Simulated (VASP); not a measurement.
# TiAl16O24 (a cell with a defect) in VASP: a series of runs

TiAl16O24 (a cell with a defect) is run at these levels: PBE; tasks: single point.

All numbers are computed with VASP 6.6.1; they aren't measurements. Logs are shortened: lines on timing, memory, paths and dates and some standing lists are left out, and cuts for length are marked.

### 1 The cell of the first run

The cell holds a defect, 41 atoms: a = 5.181 Å, b = 10.361 Å, c = 10.361 Å, α = 55.29°, β = 55.29°, γ = 55.29°.

### 2 Single point, PBE

Input file INCAR:

```
PREC = Accurate
ENCUT = 520
EDIFF = 1E-6
ISMEAR = -1
SIGMA = 0.01
LREAL = Auto
LASPH = True
NELM = 120
ALGO = Normal
ISIF = 2
LWAVE = False
LCHARG = False
GGA = PE
NBANDS = 128
GGA_COMPAT = False
```

Input file KPOINTS:

```
Automatic mesh
0
Gamma
  1 1 1
```

Input file POSCAR:

```
TiAl16O24
1.0
    2.4039417600      1.3879164200      4.3742070900
   -4.8078835200      2.7758328500      8.7484141900
    0.0000000000     -5.5516656900      8.7484141900
Al O Ti
16 24 1
Direct
    0.5865695782      0.3023074702      0.2866070554
    0.8218458962      0.4112349357      0.4286441206
    0.1580886465      0.0663495481      0.0749189715
    0.3658603532      0.1704215541      0.1926887171
    0.6674358723      0.3246189220      0.8044744268
    0.8570911441      0.4150758198      0.9084995837
    0.1463250883      0.0697446161      0.5838399807
    0.3633723258      0.1764768021      0.6755171747
    0.6488225044      0.8239152418      0.3249976677
    0.8517659220      0.9194009487      0.4318947499
    0.1719976631      0.6148812368      0.0779823464
    0.3560850095      0.6811923814      0.2004123597
    0.6551336318      0.8323105331      0.8208606027
    0.8472572596      0.9417953012      0.9232372560
    0.1493563180      0.5764592421      0.5772580278
    0.3631355544      0.6805759146      0.6671876489
    0.4351315449      0.0142942090      0.3919871391
    0.9413420451      0.1105402097      0.2694294488
   -0.0903067728      0.3394636686      0.2729716151
    0.7949770741      0.2087913699      0.0144239013
    0.2287374689      0.2814840559      0.4704150653
    0.5948917490      0.4880311905      0.0900281222
    0.4602981989      0.0222979741      0.8804391601
    0.9681434877      0.1257047009      0.7760637477
    0.0662415287      0.3761985434      0.7119102988
    0.7409426946      0.2072400634      0.5709085318
    0.2671511372      0.2893944434      0.9442404037
    0.5588887426      0.4824095629      0.6145838682
    0.4245086587      0.5390301327      0.3879808705
    0.9583225004      0.6324099712      0.2789708518
    0.0487140250      0.8731433824      0.2284238911
    0.7454775709      0.7199200333      0.0421158716
    0.2505652379      0.7876578588      0.4679662487
    0.5557207941      0.9788060389      0.1244716469
    0.4729939239      0.5234679325      0.8582979924
    0.9490636172      0.6284910293      0.7796153920
    0.0623484305      0.8672849453      0.7324031523
    0.7546233352      0.7185980139      0.5374142208
    0.2496371242      0.8050293007      0.9570454236
    0.5646502567      0.9773914681      0.6213356315
    1.0493113772      0.4705029624      0.0397641143
```

Potentials or basis: VASP PAW PBE potentials, release 64 (Al, O, Ti_sv).

Started as:

```bash
$ cat potpaw_PBE.64/Al/POTCAR potpaw_PBE.64/O/POTCAR potpaw_PBE.64/Ti_sv/POTCAR > POTCAR
$ mpirun -np 1 vasp_gam > vasp.out
```

OUTCAR:

```text
PREC = Accurate
   ENCUT = 520
   EDIFF = 1E-6
   ISMEAR = -1
   LREAL = Auto
   LASPH = True
   NELM = 120
   ISIF = 2
   GGA = PE

 ion  position               nearest neighbor table
   1  0.587  0.302  0.287-  21 1.75  18 1.80  19 1.84  22 1.84  41 2.83   4 2.95   6 3.01  11 3.03
                            10 3.04   2 3.05  12 3.09   8 3.11   4 3.14   3 3.17   7 3.21   2 3.23
   2  0.822  0.411  0.429-  29 1.85  19 1.87  26 1.89  21 1.89  28 1.90  30 2.17  15 2.75   7 2.79
                            11 3.01   1 3.05   5 3.15   1 3.23  12 3.24   8 3.27   4 3.35
   3  0.158  0.066  0.075-  20 1.80  23 1.83  18 1.85  31 1.87  34 1.97  27 2.13  14 2.75   6 2.83
                             4 2.85  10 2.86  12 3.10   1 3.17   4 3.20   8 3.25
   4  0.366  0.170  0.193-  17 1.84  34 2.00  20 2.00  19 2.01  18 2.20  27 2.36  41 2.53   9 2.76
                             3 2.85   1 2.95   5 3.09   1 3.14   7 3.18   3 3.20   2 3.35
   5  0.667  0.325  0.804-  24 1.81  27 1.84  28 1.85  35 1.97  25 1.97  20 2.09   6 2.53   8 2.77
                            16 2.84  41 2.88   4 3.09  14 3.11   2 3.15   6 3.34   7 3.36
   6  0.857  0.415  0.908-  25 1.85  35 1.86  22 1.87  27 1.88  20 1.89  36 2.00  41 2.50   5 2.53
                            15 2.70   3 2.83  11 2.94   1 3.01   8 3.32   5 3.34
   7  0.146  0.070  0.584-  26 1.78  17 1.86  37 1.89  24 1.94  21 1.98  40 1.98   8 2.69  14 2.71
                             2 2.79  10 2.83   4 3.18  16 3.20   8 3.21   1 3.21   5 3.36
   8  0.363  0.176  0.676-  26 1.73  25 1.84  24 1.93  23 1.94  40 1.96  21 2.09   7 2.69  13 2.76
                             5 2.77   1 3.11   7 3.21   3 3.25   2 3.27  15 3.27   6 3.32
   9  0.649  0.824  0.325-  30 1.82  33 1.83  34 1.89  17 1.95  31 1.95  38 2.07  10 2.66  16 2.74
                             4 2.76  12 2.81  11 3.21  10 3.26  14 3.26
  10  0.852  0.919  0.432-  18 1.83  33 1.83  40 1.85  38 1.94  31 1.96  17 1.98   9 2.66  15 2.75
[... 7 lines left out ...]
  14  0.847  0.942  0.923-  24 1.82  39 1.84  34 1.85  23 1.90  37 2.00  32 2.12  13 2.69  11 2.70
                             7 2.71   3 2.75   5 3.11   9 3.26  13 3.29
  15  0.149  0.576  0.577-  29 1.76  38 1.83  25 1.86  28 1.94  36 1.98  33 2.04  16 2.63   6 2.70
                             2 2.75  10 2.75  12 3.05  16 3.23   8 3.27
  16  0.363  0.681  0.667-  38 1.81  35 1.86  37 1.87  28 1.95  33 1.96  36 2.00  15 2.63   9 2.74
                             5 2.84  13 2.85  41 3.10   7 3.20  15 3.23
  17  0.435  0.014  0.392-   4 1.84   7 1.86   9 1.95  10 1.98
  18  0.941  0.111  0.269-   1 1.80  10 1.83   3 1.85   4 2.20
  19  0.910  0.339  0.273-   1 1.84   2 1.87  41 1.90   4 2.01
  20  0.795  0.209  0.014-   3 1.80   6 1.89   4 2.00   5 2.09
  21  0.229  0.281  0.470-   1 1.75   2 1.89   7 1.98   8 2.09
  22  0.595  0.488  0.090-   1 1.84  11 1.84   6 1.87  41 2.02  12 2.24
  23  0.460  0.022  0.880-   3 1.83  14 1.90  13 1.92   8 1.94
  24  0.968  0.126  0.776-   5 1.81  14 1.82   8 1.93   7 1.94
  25  0.066  0.376  0.712-   8 1.84   6 1.85  15 1.86   5 1.97
  26  0.741  0.207  0.571-   8 1.73   7 1.78   2 1.89
  27  0.267  0.289  0.944-   5 1.84   6 1.88  41 2.05   3 2.13   4 2.36
  28  0.559  0.482  0.615-   5 1.85   2 1.90  15 1.94  16 1.95
  29  0.425  0.539  0.388-  12 1.73  15 1.76   2 1.85
  30  0.958  0.632  0.279-  11 1.78   9 1.82  12 1.99   2 2.17
  31  0.049  0.873  0.228-  12 1.76   3 1.87   9 1.95  10 1.96
  32  0.745  0.720  0.042-  12 1.82  11 1.99  13 2.10  14 2.12  41 2.13
  33  0.251  0.788  0.468-  10 1.83   9 1.83  16 1.96  15 2.04
  34  0.556  0.979  0.124-  14 1.85   9 1.89   3 1.97   4 2.00
  35  0.473  0.523  0.858-  16 1.86   6 1.86   5 1.97  41 2.04  11 2.29
  36  0.949  0.628  0.780-  13 1.89  15 1.98  16 2.00   6 2.00  41 2.41
  37  0.062  0.867  0.732-  16 1.87   7 1.89  13 1.93  14 2.00
  38  0.755  0.719  0.537-  16 1.81  15 1.83  10 1.94   9 2.07
  39  0.250  0.805  0.957-  11 1.77  13 1.82  14 1.84  12 2.32
  40  0.565  0.977  0.621-  10 1.85  13 1.87   8 1.96   7 1.98
  41  0.049  0.471  0.040-  19 1.90  22 2.02  35 2.04  27 2.05  32 2.13  11 2.20  36 2.41   6 2.50
                             4 2.53   1 2.83   5 2.88  12 2.97  16 3.10

  LATTYP: Found a base centered monoclinic cell.
 ALAT       =    14.1357249055
 B/A-ratio  =     0.6802457681
 C/A-ratio  =     0.3664920511
 COS(beta)  =    -0.1016821385

  Lattice vectors:

 A1 = (   7.2118252800,  -1.3879164300,  -4.3742071000)
 A2 = (   2.4039417600,   6.9395821100,  -4.3742071000)
 A3 = (   2.4039417600,   1.3879164200,   4.3742070900)

Analysis of symmetry for initial positions (statically):
=====================================================================
 Subroutine PRICEL returns:
 Original cell was already a primitive cell.

 Routine SETGRP: Setting up the symmetry group for a
 base centered monoclinic supercell.

 Subroutine GETGRP returns: Found  1 space group operations
 (whereof  1 operations were pure point group operations)
 out of a pool of  4 trial point group operations.

The static configuration has the point symmetry C_1 .

Analysis of symmetry for dynamics (positions and initial velocities):
[... 129 lines left out ...]
     0.207991728  0.120084080  0.076204287     1.000000000  0.000000000  0.000000000
    -0.103995864  0.060042040  0.038102144    -0.000000000  1.000000000  0.000000000
    -0.000000000 -0.120084080  0.038102144     0.000000000  0.000000000  1.000000000

  Length of vectors
     0.251967932  0.125983966  0.125983966

  Shift w.r.t. Gamma in fractional coordinates (k-lattice)
     0.000000000  0.000000000  0.000000000

 Subroutine IBZKPT returns following result:
 ===========================================

 Found      1 irreducible k-points:

 Following reciprocal coordinates:
            Coordinates               Weight
  0.000000  0.000000  0.000000      1.000000
   k-points           NKPTS =      1   k-points in BZ     NKDIM =      1   number of bands    NBANDS=    128
   number of dos      NEDOS =    301   number of ions     NIONS =     41
   total plane-waves  NPLWV = 256000
   dimension x,y,z NGX =    40 NGY =   80 NGZ =   80
   dimension x,y,z NGXF=    80 NGYF=  160 NGZF=  160
   ions per type =              16  24   1
   NGX,Y,Z   is equivalent  to a cutoff of  12.84, 12.84, 12.84 a.u.
   NGXF,Y,Z  is equivalent  to a cutoff of  25.67, 25.67, 25.67 a.u.
 SYSTEM =  unknown system
   PREC   = accura    normal or accurate (medium, high low for compatibility)
   ISTART =      0    job   : 0-new  1-cont  2-samecut
   ICHARG =      2    charge: 1-file 2-atom 10-const
   ISPIN  =      1    spin polarized calculation?
   LNONCOLLINEAR =      F non collinear calculations
   LSORBIT =      F    spin-orbit coupling
   LASPH  =      T    aspherical Exc in radial PAW
   ENCUT  =  520.0 eV  38.22 Ry    6.18 a.u.   9.63 19.27 19.27*2*pi/ulx,y,z
   NELM   =    120;   NELMIN=  2; NELMDL= -5     # of ELM steps
   EDIFF  = 0.1E-05   stopping-criterion for ELM
   LREAL  =      T    real-space projection
   EDIFFG = 0.1E-04   stopping-criterion for IOM
   NSW    =      0    number of steps for IOM
   IBRION =     -1    ionic relax: 0-MD 1-quasi-New 2-CG
   NFREE  =      0    steps in history (QN), initial steepest desc. (CG)
   ISIF   =      2    stress and relaxation
   ISYM   =      2    0-nonsym 1-usesym 2-fastsym
   POTIM  = 0.5000    time-step for ionic-motion
   TEBEG  =    0.0;   TEEND  =   0.0 temperature during run
   PSTRESS=    0.0 pullay stress
   NELECT =     204.0000    total number of electrons
   NUPDOWN=      -1.0000    fix difference up-down
   EMIN   =  10.00;   EMAX   =-10.00  energy-range for DOS
   EFERMI =   0.00;   METHOD = LEGACY
   ISMEAR =    -1;   SIGMA  =   0.01  broadening in eV -4-tet -1-fermi 0-gaus
   EFERMI_NEDOS =   21; number of points for ismear=-14 and -15
   IALGO  =     38    algorithm
   IMIX   =      4    mixing-type and parameters
     AMIX     =   0.40;   BMIX     =  1.00
     AMIX_MAG =   1.60;   BMIX_MAG =  1.00
  volume/ion in A,a.u.               =       8.54        57.65
  Fermi-wavevector in a.u.,A,eV,Ry     =   1.367159  2.583555 25.430962  1.869123
  Thomas-Fermi vector in A             =   2.493236
   LORBIT       =      0    0 simple, 1 ext, 2 COOP (PROOUT), +10 PAW based schemes
   GGA     = PE    functional components
   LHFCALC =     F    Hartree Fock is set to
   AEXX    =    0.0000 exact exchange contribution
   IVDW    =     0    specifies the selected vdW correction
   LEPSILON=     F    determine dielectric tensor
   LRPA    =     F    only Hartree local field effects (RPA)
 non-spin polarized calculation
  energy-cutoff  :      520.00
  volume of cell :      350.27
 maximum number of plane-waves:      4692
 NGX is ok and might be reduce to    40

 number of electron     204.0000005 magnetization

 Free energy of the ion-electron system (eV)
  ---------------------------------------------------
  ext. energy  EPLUGINS =         0.00000000
  ---------------------------------------------------
  free energy    TOTEN  =      -294.74933664 eV

  energy without entropy =     -294.74933664  energy(sigma->0) =     -294.74933664

 E-fermi :  11.0448     XC(G=0): -11.7756

 val. band max:       10.8067715113   @ k =   0.0000   0.0000   0.0000
 cond. band min:      11.6546975639   @ k =   0.0000   0.0000   0.0000
 fundamental gap:      0.8479260526
 Fermi energy:        11.0447792578

 k-point     1 :       0.0000    0.0000    0.0000
  band No.  band energies     occupation
      1     -46.1316      2.00000
      2     -23.1303      2.00000
      3     -22.6018      2.00000
      4     -22.2433      2.00000
      5     -12.9437      2.00000
      6     -12.0604      2.00000
[... 106 lines left out ...]
    113      15.4904      0.00000
    114      15.7593      0.00000
 [bands above 114 left out]

------------------------ aborting loop because EDIFF is reached ----------------------------------------

  FORCE on cell =-STRESS in cart. coord.  units (eV):
  Direction    XX          YY          ZZ          XY          YZ          ZX
  --------------------------------------------------------------------------------------
  -------------------------------------------------------------------------------------
  Total       39.2141663     45.2789940     45.6142828     -1.8899535     -0.7439186     -5.6494582
  in kB      179.3724459    207.1140272    208.6476965     -8.6449776     -3.4028134    -25.8416084
  external PRESSURE =     198.3780566 kB  Pullay stress =       0.0000000 kB

 VOLUME and BASIS-vectors are now :
 -----------------------------------------------------------------------------
  energy-cutoff  :      520.00
  volume of cell :      350.27
      direct lattice vectors                 reciprocal lattice vectors
     2.403941760  1.387916420  4.374207090     0.207991728  0.120084080  0.076204287
    -4.807883520  2.775832850  8.748414190    -0.103995864  0.060042040  0.038102144
     0.000000000 -5.551665690  8.748414190    -0.000000000 -0.120084080  0.038102144

 POSITION                                       TOTAL-FORCE (eV/Angst)
 -----------------------------------------------------------------------------------
     -0.04338      0.06212      7.71785         0.045161      0.026670      0.044820
     -0.00150     -0.09752     10.94253        -0.011453     -0.022897     -0.003458
      0.06104     -0.01234      1.92739         0.059813      0.052434      0.113205
      0.06014     -0.08890      4.77699        -0.043745      0.510543      0.278863
      0.04375     -2.63874     12.79728         0.045715     -0.066244     -0.107415
      0.06476     -2.70193     15.32828        -0.001650     -0.121506     -0.218242
[... 33 lines left out ...]
     -3.34180      0.04731     16.45622         0.011401      0.014585     -0.013213
     -2.14358      1.15372      4.67973        -0.910433      0.206903     -0.580486
 -----------------------------------------------------------------------------------
    total drift:                                0.000407      0.001707     -0.005835

  FREE ENERGIE OF THE ION-ELECTRON SYSTEM (eV)
  ---------------------------------------------------
  free  energy   TOTEN  =      -294.7493366446 eV

  energy  without entropy=     -294.7493366446  energy(sigma->0) =     -294.74933664
```

Run time: 3.6 min. Hardware: 1 thread of Intel Xeon 8481C, shared host; peak memory 0.53 GiB.

What came out:

* Free energy: -294.7493 eV
* Pressure: 19.8 GPa
* Largest force: 1.099 eV/Å
* Band gap on the k mesh: 0.85 eV

Forces on the atoms (eV/Å):
```
Al   0.045  0.027  0.045
Al  -0.011 -0.023 -0.003
Al   0.060  0.052  0.113
Al  -0.044  0.511  0.279
Al   0.046 -0.066 -0.107
Al  -0.002 -0.122 -0.218
Al   0.017  0.019 -0.072
Al   0.030 -0.041 -0.022
Al  -0.137  0.032  0.070
Al  -0.013  0.066  0.088
Al   0.220 -0.225  0.182
Al  -0.055 -0.042  0.143
Al   0.023 -0.012 -0.022
Al   0.131 -0.011 -0.007
Al  -0.014 -0.057  0.015
Al   0.042  0.017  0.019
O   -0.068  0.148  0.035
O   -0.004  0.096  0.087
O   -0.021 -0.067  0.049
O    0.095 -0.144 -0.139
O    0.005  0.026 -0.098
O    0.131 -0.016  0.013
O    0.081 -0.019 -0.016
O    0.069 -0.004 -0.035
O    0.015 -0.031 -0.078
O   -0.034 -0.050  0.006
O    0.064 -0.014 -0.200
O    0.010 -0.039  0.001
O   -0.012 -0.019  0.050
O   -0.057 -0.073  0.182
O   -0.043  0.025  0.108
O    0.083 -0.064  0.045
O   -0.009 -0.020  0.053
O    0.014  0.066  0.047
O    0.064 -0.032 -0.089
O    0.058 -0.099  0.007
O    0.050  0.015 -0.025
O   -0.043 -0.006  0.087
O    0.110 -0.023  0.001
O    0.011  0.015 -0.013
Ti  -0.910  0.207 -0.580
```

Stress tensor (GPa, compression positive):
```
17.94 -0.86 -2.58
-0.86 20.71 -0.34
-2.58 -0.34 20.86
```

Caveat: the k points lie up to 1.22 Å⁻¹ apart, too coarse for converged energies, forces and pressures.

(Continued in part 2 of 2.)
